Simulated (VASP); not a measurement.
# Al2Cu in VASP: notebook

Runs on Al2Cu. Level: PBEsol. Tasks: relaxation of cell and atoms, single point.

All numbers are computed with VASP 6.6.1; they aren't measurements. Logs are shortened: lines on timing, memory, paths and dates and some standing lists are left out, and cuts for length are marked.

### Step 1. The cell of the first run

The cell holds a disordered packing, 9 atoms: a = 5.521 Å, b = 5.849 Å, c = 4.788 Å, α = 89.47°, β = 94.12°, γ = 80.58°.

### Step 2. Relaxation of cell and atoms, PBEsol

Contents of INCAR:

```
SYSTEM = Al2Cu
PREC = Accurate
ENCUT = 600
EDIFF = 1E-7
ISMEAR = 0
SIGMA = 0.1
LREAL = .False.
LASPH = .True.
NELM = 100
ALGO = Normal
ISIF = 3
LWAVE = .False.
LCHARG = .False.
GGA = PS
IBRION = 2
NSW = 90
EDIFFG = -0.04
ISYM = 0
```

Contents of KPOINTS:

```
Automatic mesh
0
Gamma
  3 2 3
  0 0.5 0
```

Contents of POSCAR:

```
Al2Cu
1.0
    5.4979070000      0.4670700000     -0.1861220000
    0.4670700000      5.8301290000      0.0327280000
   -0.1861220000      0.0327280000      4.7843190000
Al Cu
6 3
Direct
    0.3508193576      0.1730176316      0.5423989302
    0.1206323635      0.5808399827      0.3747010817
    0.7563854503      0.3800100444      0.6246590858
    0.3066874015      0.7859949106      0.7704793966
    0.1432370106      0.2459227528      0.9694010851
    0.5194848594      0.9741099492      0.1384246553
    0.5574607996      0.4499956208      0.1022121428
    0.9569292183      0.0113330427      0.3330323777
    0.7880927538      0.8011414488      0.7580792952
```

Potentials or basis: VASP PAW PBE potentials, release 64 (Al, Cu).

The run is started by

```console
> cat potpaw_PBE.64/Al/POTCAR potpaw_PBE.64/Cu/POTCAR > POTCAR
> mpirun -np 1 vasp_std > vasp.out
```

OUTCAR:

```text
SYSTEM = Al2Cu
   PREC = Accurate
   ENCUT = 600
   EDIFF = 1E-7
   ISMEAR = 0
   LREAL = .False.
   LASPH = .True.
   NELM = 100
   ISIF = 3
   GGA = PS
   IBRION = 2
   NSW = 90
   EDIFFG = -0.04
   ISYM = 0

 ion  position               nearest neighbor table
   1  0.351  0.173  0.542-   5 2.42   6 2.43   4 2.56   2 2.60   8 2.65   3 2.72   5 2.90   7 3.04
                             6 3.09   3 3.36
   2  0.121  0.581  0.375-   4 2.50   8 2.53   1 2.60   5 2.76   3 2.82   7 2.82   9 2.86
   3  0.756  0.380  0.625-   9 2.58   5 2.61   7 2.61   7 2.66   8 2.71   1 2.72   2 2.82   4 3.26
                             1 3.36
   4  0.307  0.786  0.770-   6 2.42   2 2.50   1 2.56   7 2.65   9 2.68   9 2.85   5 2.89   8 2.90
                             3 3.26
   5  0.143  0.246  0.969-   1 2.42   6 2.48   8 2.58   3 2.61   2 2.76   7 2.79   4 2.89   1 2.90

   6  0.519  0.974  0.138-   4 2.42   1 2.43   5 2.48   9 2.54   8 2.57   7 2.83   7 3.05   1 3.09

   7  0.557  0.450  0.102-   3 2.61   4 2.65   3 2.66   5 2.79   2 2.82   6 2.83   1 3.04   6 3.05

   8  0.957  0.011  0.333-   2 2.53   6 2.57   5 2.58   1 2.65   9 2.67   3 2.71   4 2.90
   9  0.788  0.801  0.758-   6 2.54   3 2.58   8 2.67   4 2.68   4 2.85   2 2.86

IMPORTANT INFORMATION: All symmetrisations will be switched off!
NOSYMM: (Re-)initialisation of all symmetry stuff for point group C_1.

----------------------------------------------------------------------------------------

                                     Primitive cell

  volume of cell :     152.0969

  direct lattice vectors                    reciprocal lattice vectors
     5.497907000  0.467070000 -0.186122000     0.183383873 -0.014732073  0.007234870
     0.467070000  5.830129000  0.032728000    -0.014732073  0.172712874 -0.001754588
    -0.186122000  0.032728000  4.784319000     0.007234870 -0.001754588  0.209309620

  length of vectors
     5.520849315  5.848899868  4.788049792     0.184116871  0.173348924  0.209441971

  position of ions in fractional coordinates (direct lattice)
     0.350819358  0.173017632  0.542398930
     0.120632364  0.580839983  0.374701082
     0.756385450  0.380010044  0.624659086
     0.306687401  0.785994911  0.770479397
     0.143237011  0.245922753  0.969401085
     0.519484859  0.974109949  0.138424655
     0.557460800  0.449995621  0.102212143
     0.956929218  0.011333043  0.333032378
     0.788092754  0.801141449  0.758079295

  ion indices of the primitive-cell ions
   primitive index   ion index
                 1           1
                 2           2
                 3           3
                 4           4
                 5           5
                 6           6
                 7           7
                 8           8
                 9           9

----------------------------------------------------------------------------------------

 KPOINTS: Automatic mesh

Automatic generation of k-mesh.
 Grid dimensions read from file:
 generate k-points for:    3    2    3

 Generating k-lattice:

  Cartesian coordinates                     Fractional coordinates (reciprocal lattice)
     0.061127958 -0.004910691  0.002411623     0.333333333 -0.000000000  0.000000000
    -0.007366037  0.086356437 -0.000877294     0.000000000  0.500000000  0.000000000
     0.002411623 -0.000584863  0.069769873     0.000000000 -0.000000000  0.333333333

  Length of vectors
     0.061372290  0.086674462  0.069813990

  Shift w.r.t. Gamma in fractional coordinates (k-lattice)
     0.000000000  0.500000000  0.000000000

 Subroutine IBZKPT returns following result:
 ===========================================

 Found      9 irreducible k-points:

 Following reciprocal coordinates:
            Coordinates               Weight
 -0.000000  0.250000 -0.000000      2.000000
  0.333333  0.250000 -0.000000      2.000000
 -0.333333  0.250000  0.000000      2.000000
  0.000000  0.250000  0.333333      2.000000
  0.333333  0.250000  0.333333      2.000000
 -0.333333  0.250000  0.333333      2.000000
  0.000000 -0.250000  0.333333      2.000000
  0.333333 -0.250000  0.333333      2.000000
 -0.333333 -0.250000  0.333333      2.000000
   k-points           NKPTS =      9   k-points in BZ     NKDIM =      9   number of bands    NBANDS=     30
   number of dos      NEDOS =    301   number of ions     NIONS =      9
   total plane-waves  NPLWV =  92160
   dimension x,y,z NGX =    48 NGY =   48 NGZ =   40
   dimension x,y,z NGXF=    96 NGYF=   96 NGZF=   80
   ions per type =               6   3
   NGX,Y,Z   is equivalent  to a cutoff of  14.45, 13.64, 13.89 a.u.
   NGXF,Y,Z  is equivalent  to a cutoff of  28.91, 27.29, 27.78 a.u.
 SYSTEM =  Al2Cu
   PREC   = accura    normal or accurate (medium, high low for compatibility)
   ISTART =      0    job   : 0-new  1-cont  2-samecut
   ICHARG =      2    charge: 1-file 2-atom 10-const
   ISPIN  =      1    spin polarized calculation?
   LNONCOLLINEAR =      F non collinear calculations
   LSORBIT =      F    spin-orbit coupling
   LASPH  =      T    aspherical Exc in radial PAW
   ENCUT  =  600.0 eV  44.10 Ry    6.64 a.u.  11.03 11.68  9.56*2*pi/ulx,y,z
   NELM   =    100;   NELMIN=  2; NELMDL= -5     # of ELM steps
   EDIFF  = 0.1E-06   stopping-criterion for ELM
   LREAL  =      F    real-space projection
   EDIFFG = -.4E-01   stopping-criterion for IOM
   NSW    =     90    number of steps for IOM
   IBRION =      2    ionic relax: 0-MD 1-quasi-New 2-CG
   NFREE  =      1    steps in history (QN), initial steepest desc. (CG)
   ISIF   =      3    stress and relaxation
   ISYM   =      0    0-nonsym 1-usesym 2-fastsym
   POTIM  = 0.5000    time-step for ionic-motion
   TEBEG  =    0.0;   TEEND  =   0.0 temperature during run
   PSTRESS=    0.0 pullay stress
   NELECT =      51.0000    total number of electrons
   NUPDOWN=      -1.0000    fix difference up-down
   EMIN   =  10.00;   EMAX   =-10.00  energy-range for DOS
   EFERMI =   0.00;   METHOD = LEGACY
   ISMEAR =     0;   SIGMA  =   0.10  broadening in eV -4-tet -1-fermi 0-gaus
   EFERMI_NEDOS =   21; number of points for ismear=-14 and -15
   IALGO  =     38    algorithm
   IMIX   =      4    mixing-type and parameters
     AMIX     =   0.40;   BMIX     =  1.00
     AMIX_MAG =   1.60;   BMIX_MAG =  1.00
  volume/ion in A,a.u.               =      16.90       114.04
  Fermi-wavevector in a.u.,A,eV,Ry     =   1.137343  2.149266 17.599799  1.293549
  Thomas-Fermi vector in A             =   2.274048
   LORBIT       =      0    0 simple, 1 ext, 2 COOP (PROOUT), +10 PAW based schemes
   GGA     = PS    functional components
   LHFCALC =     F    Hartree Fock is set to
   AEXX    =    0.0000 exact exchange contribution
   IVDW    =     0    specifies the selected vdW correction
   LEPSILON=     F    determine dielectric tensor
   LRPA    =     F    only Hartree local field effects (RPA)
 conjugate gradient relaxation of ions
 non-spin polarized calculation
 Gauss-broadening in eV      SIGMA  =   0.10
  energy-cutoff  :      600.00
  volume of cell :      152.10
 maximum number of plane-waves:      5089
 NGX is ok and might be reduce to    48

--------------------------------------- Ionic step        1  -------------------------------------------

 number of electron      50.9999999 magnetization

 Free energy of the ion-electron system (eV)
  ---------------------------------------------------
  ext. energy  EPLUGINS =         0.00000000
  ---------------------------------------------------
  free energy    TOTEN  =       -34.04790008 eV

  energy without entropy =      -34.01577022  energy(sigma->0) =      -34.03183515

------------------------ aborting loop because EDIFF is reached ----------------------------------------

  FORCE on cell =-STRESS in cart. coord.  units (eV):
  Direction    XX          YY          ZZ          XY          YZ          ZX
  --------------------------------------------------------------------------------------
  -------------------------------------------------------------------------------------
  Total       -4.9332753     -0.1440295      1.1723082     -0.7169829      4.3366175     -0.0871260
  in kB      -51.9667387     -1.5171951     12.3490034     -7.5526423     45.6815910     -0.9177789
  external PRESSURE =     -13.7116435 kB  Pullay stress =       0.0000000 kB
[... 110 lines left out ...]
  FREE ENERGIE OF THE ION-ELECTRON SYSTEM (eV)
  ---------------------------------------------------
  free  energy   TOTEN  =       -35.6218079606 eV

  energy  without entropy=      -35.5998532452  energy(sigma->0) =      -35.61083060

[... ionic steps 4 to 82 ...]

--------------------------------------- Ionic step       83  -------------------------------------------

 number of electron      50.9999999 magnetization

------------------------ aborting loop because EDIFF is reached ----------------------------------------

  FORCE on cell =-STRESS in cart. coord.  units (eV):
  Direction    XX          YY          ZZ          XY          YZ          ZX
  --------------------------------------------------------------------------------------
  -------------------------------------------------------------------------------------
  Total        0.0140768     -0.0386411      0.0204812      0.0440164      0.0539437     -0.0150152
  in kB        0.1705233     -0.4680886      0.2481044      0.5332042      0.6534609     -0.1818904
  external PRESSURE =      -0.0164869 kB  Pullay stress =       0.0000000 kB
[... 71 lines left out ...]
  energy  without entropy=      -38.5232901959  energy(sigma->0) =      -38.52807420

--------------------------------------- Ionic step       85  -------------------------------------------

 number of electron      50.9999997 magnetization

 Free energy of the ion-electron system (eV)
  ---------------------------------------------------
  ext. energy  EPLUGINS =         0.00000000
  ---------------------------------------------------
  free energy    TOTEN  =       -38.53330627 eV

  energy without entropy =      -38.52366673  energy(sigma->0) =      -38.52848650

 E-fermi :   8.3332     XC(G=0): -11.0044

 val. band max:        8.0482051630   @ k =  -0.0000   0.2500  -0.0000
 cond. band min:       8.3565778346   @ k =   0.3333   0.2500   0.3333
 fundamental gap:      0.3083726716
 Fermi energy:         8.3332033626

 k-point     1 :      -0.0000    0.2500   -0.0000
  band No.  band energies     occupation
      1      -2.6159      2.00000
      2      -0.4997      2.00000
      3       2.4867      2.00000
      4       2.7876      2.00000
      5       2.9632      2.00000
      6       3.2237      2.00000
[... 322 lines left out ...]
  FREE ENERGIE OF THE ION-ELECTRON SYSTEM (eV)
  ---------------------------------------------------
  free  energy   TOTEN  =       -38.5333062652 eV

  energy  without entropy=      -38.5236667272  energy(sigma->0) =      -38.52848650

 reached required accuracy - stopping structural energy minimisation
```

Run time: 43 min. Hardware: 1 thread of AMD EPYC 9R45 (Zen 5), shared host; peak memory 0.29 GiB.

Results:

```
Free energy                           : -38.5333 eV
Relaxed volume                        : 14.69 Å³/atom
Relaxed cell                          : a = 4.797 Å, b = 6.634 Å, c = 4.782 Å, α = 69.23°, β = 79.18°, γ = 68.61°
Space group after relaxing (to 0.1 Å) : P1 (No. 1)
Energy gained by relaxing             : 498.4 meV/atom
Ionic steps                           : 85
Pressure after relaxing               : 0.1 GPa
Largest force after relaxing          : 0.034 eV/Å
Band gap on the k mesh                : zero (an odd number of electrons rules out a gap without spin polarisation)
```

Forces on the atoms (eV/Å):
```
Al  -0.012 -0.004  0.008
Al  -0.003 -0.015 -0.015
Al  -0.023 -0.020  0.016
Al  -0.026  0.008 -0.002
Al   0.017 -0.009 -0.017
Al   0.007 -0.002  0.006
Cu   0.021  0.018  0.001
Cu   0.003  0.018  0.002
Cu   0.015  0.006  0.002
```

Step by step:
```csv
step,energy change (eV),largest force (eV/Å),pressure (GPa),volume (Å³)
1,0.0000,2.4584,-1.37,152.10
4,-2.1793,1.7908,0.54,141.30
7,-3.0903,0.7015,-2.86,144.27
10,-3.3732,1.3699,-0.13,139.06
13,-3.7188,0.7082,1.88,134.27
16,-3.9106,0.3441,0.03,135.75
19,-3.9717,0.3631,0.20,135.19
22,-4.0411,0.2812,0.72,134.32
25,-4.0554,0.2476,1.34,133.61
28,-4.0784,0.1651,-0.59,136.05
31,-4.0954,0.1315,0.12,135.03
34,-4.1073,0.1502,-0.31,135.42
37,-4.1621,0.3262,0.92,133.46
40,-4.1766,0.4629,1.69,132.39
43,-4.1859,0.5522,1.75,132.21
46,-4.2294,0.4432,0.24,133.97
49,-4.2949,0.2622,-0.47,134.55
52,-4.3534,0.3909,0.25,132.98
55,-4.4005,0.1871,-0.41,133.40
58,-4.4253,0.1614,0.01,132.57
61,-4.4405,0.1461,0.20,132.06
64,-4.4499,0.0895,0.01,132.20
67,-4.4561,0.0919,0.01,132.26
70,-4.4621,0.0768,0.02,132.17
73,-4.4679,0.1252,0.63,131.35
76,-4.4766,0.1314,-0.03,132.22
79,-4.4813,0.0735,0.04,132.14
82,-4.4836,0.0566,0.01,132.22
85,-4.4854,0.0344,0.09,132.17
```

Final structure:
```cif
data_structure
_symmetry_space_group_name_H-M 'P 1'
_symmetry_Int_Tables_number 1
_cell_length_a 4.7966
_cell_length_b 6.6338
_cell_length_c 4.7817
_cell_angle_alpha 69.232
_cell_angle_beta 79.176
_cell_angle_gamma 68.610
_cell_volume 132.17
loop_
_atom_site_label
_atom_site_type_symbol
_atom_site_fract_x
_atom_site_fract_y
_atom_site_fract_z
_atom_site_occupancy
Al1 Al 0.43594 0.14631 0.55465 1
Al2 Al 0.16262 0.61441 0.39783 1
Al3 Al 0.79420 0.34453 0.64182 1
Al4 Al 0.13466 0.85083 0.79299 1
Al5 Al 0.16211 0.36563 0.01007 1
Al6 Al 0.55025 0.86264 0.16556 1
Cu1 Cu 0.60261 0.44136 0.12470 1
Cu2 Cu 0.93982 0.03557 0.22765 1
Cu3 Cu 0.71752 0.74108 0.69812 1
```

Levels at points of the mesh, in eV from the Fermi level:
```
           k point  band 23  band 24  band 25  band 26  band 27  band 28
(0.00, 0.25, 0.00)    -2.11    -1.77    -1.10    -0.78    -0.29     1.17
```

Caveat: the k points lie up to 0.54 Å⁻¹ apart in the final cell, too coarse for converged energies and pressures of a metal; the PAW data sets were made with another functional, which shifts forces and pressure a little.

(Continued in part 2 of 2.)

The gap in the log of VASP goes by the Fermi energy; the results here count the filled bands.